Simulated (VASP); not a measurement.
# AcC in VASP: further runs

The runs below take AcC through relaxation of shape and atoms at fixed volume, single point, with PBEsol.

Everything below comes from runs of VASP 6.6.1. Logs are shortened: lines on timing, memory, paths and dates and some standing lists are left out, and cuts for length are marked.

## Step 1: The cell of the first run

The structure is hexagonal, space group P6_3/mmc (No. 194). The conventional cell has a = 3.961 Å, b = 3.961 Å, c = 6.458 Å, α = 90.00°, β = 90.00°, γ = 120.00°. Ac (site symmetry -6m2) has 6 C at 2.80 Å within 3.7 Å. C (site symmetry -3m) has 6 Ac at 2.80 Å and 2 C at 3.23 Å within 3.7 Å.

## Step 2: Relaxation of shape and atoms at fixed volume, PBEsol (21.94 Å³/atom)

INCAR reads:

```
ALGO     = Normal         # electronic algorithm
EDIFF    = 1E-7           # SCF threshold, eV
EDIFFG   = -0.01          # ionic threshold
ENCUT    = 600            # plane-wave cutoff, eV
GGA      = PS             # functional
GGA_COMPAT= F            
IBRION   = 2              # ionic algorithm
ISIF     = 4              # what is computed and relaxed
ISMEAR   = 0              # smearing method
LASPH    = T              # aspherical terms in the spheres
LCHARG   = F              # write CHGCAR
LMAXMIX  = 6              # l up to which the mixer works
LREAL    = F              # projectors in reciprocal space
LWAVE    = F              # write WAVECAR
NELM     = 200            # most SCF steps
NELMIN   = 4            
NSW      = 60             # ionic steps
PREC     = Accurate       # precision mode
SIGMA    = 0.05           # smearing width, eV
```

KPOINTS reads:

```
k-points
0
Gamma
  10 10 6
```

POSCAR reads:

```
AcC
1.0
    3.9614536127      0.0000000000      0.0000000000
   -1.9807268063      3.4307194645      0.0000000000
    0.0000000000      0.0000000000      6.4582708682
Ac C
2 2
Direct
    0.3333333333      0.6666666667      0.2500000000
    0.6666666667      0.3333333333      0.7500000000
    0.0000000000      0.0000000000      0.0000000000
    0.0000000000      0.0000000000      0.5000000000
```

Potentials or basis: VASP PAW PBE potentials, release 64 (Ac, C).

The run is started by

```bash
cat potpaw_PBE.64/Ac/POTCAR potpaw_PBE.64/C/POTCAR > POTCAR
mpirun -np 1 vasp_std > vasp.out
```

OUTCAR:

```text
EDIFF = 1E-7
   EDIFFG = -0.01
   ENCUT = 600
   GGA = PS
   IBRION = 2
   ISIF = 4
   ISMEAR = 0
   LASPH = T
   LREAL = F
   NELM = 200
   NELMIN = 4
   NSW = 60
   PREC = Accurate

 ion  position               nearest neighbor table
   1  0.333  0.667  0.250-   3 2.80   4 2.80   3 2.80   4 2.80   3 2.80   4 2.80
   2  0.667  0.333  0.750-   3 2.80   4 2.80   3 2.80   4 2.80   3 2.80   4 2.80
   3  0.000  0.000  0.000-   1 2.80   2 2.80   1 2.80   2 2.80   2 2.80   1 2.80
   4  0.000  0.000  0.500-   1 2.80   2 2.80   1 2.80   2 2.80   2 2.80   1 2.80

  LATTYP: Found a hexagonal cell.
 ALAT       =     3.9614536127
 C/A-ratio  =     1.6302780493

  Lattice vectors:

 A1 = (   3.9614536127,   0.0000000000,   0.0000000000)
 A2 = (  -1.9807268063,   3.4307194645,   0.0000000000)
 A3 = (   0.0000000000,   0.0000000000,   6.4582708682)

Analysis of symmetry for initial positions (statically):
=====================================================================
 Subroutine PRICEL returns:
 Original cell was already a primitive cell.

 Routine SETGRP: Setting up the symmetry group for a
 hexagonal supercell.

 Subroutine GETGRP returns: Found 24 space group operations
 (whereof 12 operations were pure point group operations)
 out of a pool of 24 trial point group operations.

The static configuration has the point symmetry D_3d.
 The point group associated with its full space group is D_6h.

Analysis of symmetry for dynamics (positions and initial velocities):
=====================================================================
 Subroutine PRICEL returns:
 Original cell was already a primitive cell.

 Routine SETGRP: Setting up the symmetry group for a
 hexagonal supercell.

 Subroutine GETGRP returns: Found 24 space group operations
 (whereof 12 operations were pure point group operations)
 out of a pool of 24 trial point group operations.

The dynamic configuration has the point symmetry D_3d.
 The point group associated with its full space group is D_6h.

 Subroutine INISYM returns: Found 24 space group operations
 (whereof 12 operations are pure point group operations),
 and found     1 'primitive' translations

----------------------------------------------------------------------------------------

                                     Primitive cell

  volume of cell :      87.7720

  direct lattice vectors                    reciprocal lattice vectors
     3.961453613  0.000000000  0.000000000     0.252432591  0.145742024  0.000000000
    -1.980726806  3.430719465  0.000000000     0.000000000  0.291484049  0.000000000
     0.000000000  0.000000000  6.458270868     0.000000000  0.000000000  0.154840207

  length of vectors
     3.961453613  3.961453613  6.458270868     0.291484049  0.291484049  0.154840207

  position of ions in fractional coordinates (direct lattice)
     0.333333333  0.666666667  0.250000000
     0.666666667  0.333333333  0.750000000
     0.000000000  0.000000000  0.000000000
     0.000000000  0.000000000  0.500000000

  ion indices of the primitive-cell ions
   primitive index   ion index
                 1           1
                 2           2
                 3           3
                 4           4

----------------------------------------------------------------------------------------

 KPOINTS: k-points

Automatic generation of k-mesh.
 Grid dimensions read from file:
 generate k-points for:   10   10    6

 Generating k-lattice:

  Cartesian coordinates                     Fractional coordinates (reciprocal lattice)
     0.025243259  0.014574202  0.000000000     0.100000000  0.000000000  0.000000000
     0.000000000  0.029148405  0.000000000     0.000000000  0.100000000  0.000000000
     0.000000000  0.000000000  0.025806701     0.000000000  0.000000000  0.166666667

  Length of vectors
     0.029148405  0.029148405  0.025806701

  Shift w.r.t. Gamma in fractional coordinates (k-lattice)
     0.000000000  0.000000000  0.000000000

 Subroutine IBZKPT returns following result:
 ===========================================

 Found     56 irreducible k-points:

 Following reciprocal coordinates:
            Coordinates               Weight
  0.000000  0.000000  0.000000      1.000000
  0.100000  0.000000  0.000000      6.000000
  0.200000  0.000000  0.000000      6.000000
  0.300000  0.000000  0.000000      6.000000
  0.400000  0.000000  0.000000      6.000000
  0.500000  0.000000  0.000000      3.000000
[... 16 lines left out ...]
  0.300000  0.100000  0.166667     24.000000
  0.400000  0.100000  0.166667     24.000000
 [... further k-points ...]
   k-points           NKPTS =     56   k-points in BZ     NKDIM =     56   number of bands    NBANDS=     19
   number of dos      NEDOS =    301   number of ions     NIONS =      4
   total plane-waves  NPLWV =  55296
   dimension x,y,z NGX =    32 NGY =   32 NGZ =   54
   dimension x,y,z NGXF=    64 NGYF=   64 NGZF=  108
   ions per type =               2   2
   NGX,Y,Z   is equivalent  to a cutoff of  13.43, 13.43, 13.90 a.u.
   NGXF,Y,Z  is equivalent  to a cutoff of  26.86, 26.86, 27.80 a.u.
 SYSTEM =  unknown system
   PREC   = accura    normal or accurate (medium, high low for compatibility)
   ISTART =      0    job   : 0-new  1-cont  2-samecut
   ICHARG =      2    charge: 1-file 2-atom 10-const
   ISPIN  =      1    spin polarized calculation?
   LNONCOLLINEAR =      F non collinear calculations
   LSORBIT =      F    spin-orbit coupling
   LASPH  =      T    aspherical Exc in radial PAW
   ENCUT  =  600.0 eV  44.10 Ry    6.64 a.u.   7.91  7.91 12.90*2*pi/ulx,y,z
   NELM   =    200;   NELMIN=  4; NELMDL= -5     # of ELM steps
   EDIFF  = 0.1E-06   stopping-criterion for ELM
   LREAL  =      F    real-space projection
   EDIFFG = -.1E-01   stopping-criterion for IOM
   NSW    =     60    number of steps for IOM
   IBRION =      2    ionic relax: 0-MD 1-quasi-New 2-CG
   NFREE  =      1    steps in history (QN), initial steepest desc. (CG)
   ISIF   =      4    stress and relaxation
   ISYM   =      2    0-nonsym 1-usesym 2-fastsym
   POTIM  = 0.5000    time-step for ionic-motion
   TEBEG  =    0.0;   TEEND  =   0.0 temperature during run
   PSTRESS=    0.0 pullay stress
   NELECT =      30.0000    total number of electrons
   NUPDOWN=      -1.0000    fix difference up-down
   EMIN   =  10.00;   EMAX   =-10.00  energy-range for DOS
[... 5 lines left out ...]
     AMIX     =   0.40;   BMIX     =  1.00
     AMIX_MAG =   1.60;   BMIX_MAG =  1.00
  volume/ion in A,a.u.               =      21.94       148.08
  Fermi-wavevector in a.u.,A,eV,Ry     =   1.144625  2.163028 17.825897  1.310166
  Thomas-Fermi vector in A             =   2.281316
   LORBIT       =      0    0 simple, 1 ext, 2 COOP (PROOUT), +10 PAW based schemes
   GGA     = PS    functional components
   LHFCALC =     F    Hartree Fock is set to
   AEXX    =    0.0000 exact exchange contribution
   IVDW    =     0    specifies the selected vdW correction
   LEPSILON=     F    determine dielectric tensor
   LRPA    =     F    only Hartree local field effects (RPA)
 conjugate gradient relaxation of ions
 non-spin polarized calculation
 Gauss-broadening in eV      SIGMA  =   0.05
  energy-cutoff  :      600.00
  volume of cell :       87.77
 maximum number of plane-waves:      2954
 NGX is ok and might be reduce to    32
   NGX = 15   NGY = 15   NGZ = 25

--------------------------------------- Ionic step        1  -------------------------------------------

 number of electron      30.0000000 magnetization

 Free energy of the ion-electron system (eV)
  ---------------------------------------------------
  ext. energy  EPLUGINS =         0.00000000
  ---------------------------------------------------
  free energy    TOTEN  =       -26.35956380 eV

  energy without entropy =      -26.35625302  energy(sigma->0) =      -26.35790841

------------------------ aborting loop because EDIFF is reached ----------------------------------------

  FORCE on cell =-STRESS in cart. coord.  units (eV):
  Direction    XX          YY          ZZ          XY          YZ          ZX
  --------------------------------------------------------------------------------------
  -------------------------------------------------------------------------------------
  Total       -1.5460270     -1.5460270     -1.7102239     -0.0000000      0.0000000     -0.0000000
  in kB      -28.2209494    -28.2209494    -31.2181752     -0.0000000      0.0000000     -0.0000000
  external PRESSURE =     -29.2200247 kB  Pullay stress =       0.0000000 kB

 VOLUME and BASIS-vectors are now :
 -----------------------------------------------------------------------------
  energy-cutoff  :      600.00
  volume of cell :       87.77
      direct lattice vectors                 reciprocal lattice vectors
     3.961453613  0.000000000  0.000000000     0.252432591  0.145742024  0.000000000
    -1.980726806  3.430719465  0.000000000     0.000000000  0.291484049  0.000000000
     0.000000000  0.000000000  6.458270868     0.000000000  0.000000000  0.154840207
[... 39 lines left out ...]
 POSITION                                       TOTAL-FORCE (eV/Angst)
 -----------------------------------------------------------------------------------
     -0.00000      2.28866      1.61244         0.000000      0.000000      0.000000
      1.98204      1.14433      4.83731        -0.000000     -0.000000      0.000000
      0.00000      0.00000     -0.00000        -0.000000      0.000000      0.000000
      0.00000      0.00000      3.22487        -0.000000      0.000000      0.000000
 -----------------------------------------------------------------------------------
    total drift:                               -0.000000      0.000000     -0.000000

  FREE ENERGIE OF THE ION-ELECTRON SYSTEM (eV)
  ---------------------------------------------------
  free  energy   TOTEN  =       -26.3597128540 eV

  energy  without entropy=      -26.3564488696  energy(sigma->0) =      -26.35808086

--------------------------------------- Ionic step        3  -------------------------------------------

 number of electron      30.0000000 magnetization

 Free energy of the ion-electron system (eV)
  ---------------------------------------------------
  ext. energy  EPLUGINS =         0.00000000
  ---------------------------------------------------
  free energy    TOTEN  =       -26.35973641 eV

  energy without entropy =      -26.35650597  energy(sigma->0) =      -26.35812119

 E-fermi :   6.4498     XC(G=0): -10.6661

 val. band max:        6.4277790571   @ k =   0.3000   0.2000   0.0000
 cond. band min:       6.4555199159   @ k =   0.4000   0.2000   0.1667
 fundamental gap:      0.0277408588
 Fermi energy:         6.4497840994

 k-point     1 :       0.0000    0.0000    0.0000
  band No.  band energies     occupation
      1     -27.4552      2.00000
      2     -27.3357      2.00000
      3      -8.6294      2.00000
      4      -6.8614      2.00000
      5      -6.8614      2.00000
      6      -6.7110      2.00000
[... 11 lines left out ...]
     18       8.6989      0.00000
     19       9.0858      0.00000
[... 485 lines left out ...]
 k-point    24 :       0.4000    0.1000    0.1667
  band No.  band energies     occupation
      1     -27.3359      2.00000
      2     -27.3021      2.00000
      3      -8.4745      2.00000
      4      -7.9976      2.00000
      5      -7.5435      2.00000
      6      -7.3222      2.00000
[... 11 lines left out ...]
     18       9.5046      0.00000
     19      10.3971      0.00000

 [... further k-points ...]

------------------------ aborting loop because EDIFF is reached ----------------------------------------

  FORCE on cell =-STRESS in cart. coord.  units (eV):
  Direction    XX          YY          ZZ          XY          YZ          ZX
  --------------------------------------------------------------------------------------
  -------------------------------------------------------------------------------------
  Total       -1.5839751     -1.5839751     -1.5829670     -0.0000000      0.0000000     -0.0000000
  in kB      -28.9136476    -28.9136476    -28.8952467     -0.0000000      0.0000000     -0.0000000
  external PRESSURE =     -28.9075140 kB  Pullay stress =       0.0000000 kB

 VOLUME and BASIS-vectors are now :
 -----------------------------------------------------------------------------
  energy-cutoff  :      600.00
  volume of cell :       87.77
      direct lattice vectors                 reciprocal lattice vectors
     3.965623312 -0.000000000 -0.000000000     0.252167168  0.145588782  0.000000000
    -1.982811656  3.434330530  0.000000000     0.000000000  0.291177565  0.000000000
     0.000000000  0.000000000  6.444696764     0.000000000  0.000000000  0.155166339

 POSITION                                       TOTAL-FORCE (eV/Angst)
 -----------------------------------------------------------------------------------
     -0.00000      2.28955      1.61117         0.000000      0.000000      0.000000
      1.98281      1.14478      4.83352        -0.000000     -0.000000      0.000000
      0.00000      0.00000     -0.00000         0.000000     -0.000000      0.000000
      0.00000      0.00000      3.22235         0.000000     -0.000000      0.000000
 -----------------------------------------------------------------------------------
    total drift:                               -0.000000      0.000000     -0.000000

  FREE ENERGIE OF THE ION-ELECTRON SYSTEM (eV)
  ---------------------------------------------------
  free  energy   TOTEN  =       -26.3597364121 eV

  energy  without entropy=      -26.3565059731  energy(sigma->0) =      -26.35812119

 reached required accuracy - stopping structural energy minimisation
```

Run time: 6.7 min. Hardware: 1 thread of Intel Xeon 8259CL, shared host; peak memory 0.32 GiB.

Results:

```yaml
Free_energy: -26.3597 eV
Energy_gained_by_relaxing: 0.0 meV/atom
Ionic_steps: 3
Pressure_after_relaxing: -2.9 GPa
Band_gap_on_the_k_mesh: zero (bands 15 and 16 overlap by 1.71 eV)
```

Step by step:
| step | energy change (eV) | largest force (eV/Å) | pressure (GPa) | volume (Å³) |
| --- | --- | --- | --- | --- |
| 1 | 0.0000 | 0.0000 | -2.92 | 87.77 |
| 2 | -0.0001 | 0.0000 | -2.92 | 87.77 |
| 3 | -0.0002 | 0.0000 | -2.89 | 87.77 |

Final structure:
```
Ac C
1.0
     3.96562    0.00000    0.00000
    -1.98281    3.43433    0.00000
     0.00000    0.00000    6.44470
Ac C
2 2
Direct
  0.33333 0.66667 0.25000
  0.66667 0.33333 0.75000
  0.00000 0.00000 0.00000
  0.00000 0.00000 0.50000
```

Caveat: the PAW data sets were made with another functional, which shifts forces and pressure a little; spin-orbit coupling is left out, which moves the levels of the heavy elements.

## Step 3: Single point, PBEsol (atom 2 (Ac) moved 0.02 Å along x)

INCAR reads:

```
  PREC = Accurate
  ENCUT = 600
  EDIFF = 1E-6
  ISMEAR = 0
  SIGMA = 0.05
  LREAL = False
  LASPH = True
  NELM = 200
  ALGO = Normal
  ISIF = 2
  LWAVE = False
  LCHARG = False
  GGA = PS
  NBANDS = 23
  GGA_COMPAT = False
  LMAXMIX = 6
```

KPOINTS reads:

```
regular mesh
0
Gamma
  10 10 6
```

POSCAR reads:

```
AcC
1.0
    3.9042505637      0.0000000000      0.0000000000
   -1.9521252819      3.3811801709      0.0000000000
    0.0000000000      0.0000000000      6.3931766262
Ac C
2 2
Direct
    0.3333333333      0.6666666667      0.2500000000
    0.6717892887      0.3333333333      0.7500000000
    0.0000000000      0.0000000000      0.0000000000
    0.0000000000      0.0000000000      0.5000000000
```

Potentials or basis: VASP PAW PBE potentials, release 64 (Ac, C).

The run is started by

```bash
cat potpaw_PBE.64/Ac/POTCAR potpaw_PBE.64/C/POTCAR > POTCAR
mpirun -np 1 vasp_std > vasp.out
```

Wall time 13 min (1 thread of Intel Xeon 8259CL, shared host); peak memory 0.62 GiB.

Results (log left out):

* Free energy: -26.3884 eV
* Pressure: 0.0 GPa
* Largest force: 0.096 eV/Å
* Band gap on the k mesh: zero (bands 15 and 16 overlap by 1.86 eV)

Forces on the atoms (eV/Å):
```
Ac   0.016  0.000  0.000
Ac  -0.096  0.002  0.000
C    0.040 -0.001  0.001
C    0.040 -0.001 -0.001
```

Stress tensor (GPa, compression positive):
```
 0.11 -0.03  0.00
-0.03  0.12  0.00
 0.00  0.00 -0.08
```

Levels at points of the mesh, in eV from the Fermi level:
```csv
k point,band 12,band 13,band 14,band 15,band 16,band 17,band 18,band 19
"(0.00, 0.00, 0.00)",-1.19,-1.17,-0.75,-0.71,1.00,1.47,2.22,2.59
"(0.50, 0.00, 0.00)",-1.71,-0.85,-0.50,0.43,0.50,1.11,3.13,4.19
"(0.00, 0.50, 0.00)",-1.70,-0.82,-0.49,0.41,0.50,1.11,3.13,4.15
"(0.50, 0.50, 0.00)",-1.69,-0.80,-0.48,0.43,0.48,1.11,3.13,4.12
"(0.00, 0.00, 0.50)",-1.68,-1.11,-1.10,-1.08,-1.07,2.71,2.71,4.16
"(0.50, 0.00, 0.50)",-1.37,-1.32,-1.29,-0.69,-0.68,2.34,2.36,4.99
"(0.00, 0.50, 0.50)",-1.38,-1.29,-1.29,-0.68,-0.68,2.34,2.34,4.98
"(0.50, 0.50, 0.50)",-1.38,-1.29,-1.26,-0.68,-0.66,2.32,2.34,4.96
```

Caveat: the cell differs from its parent crystal (atom 2 (Ac) moved 0.02 Å along x); the PAW data sets were made with another functional, which shifts forces and pressure a little; spin-orbit coupling is left out, which moves the levels of the heavy elements.

The gap in the log of VASP goes by the Fermi energy; the results here count the filled bands.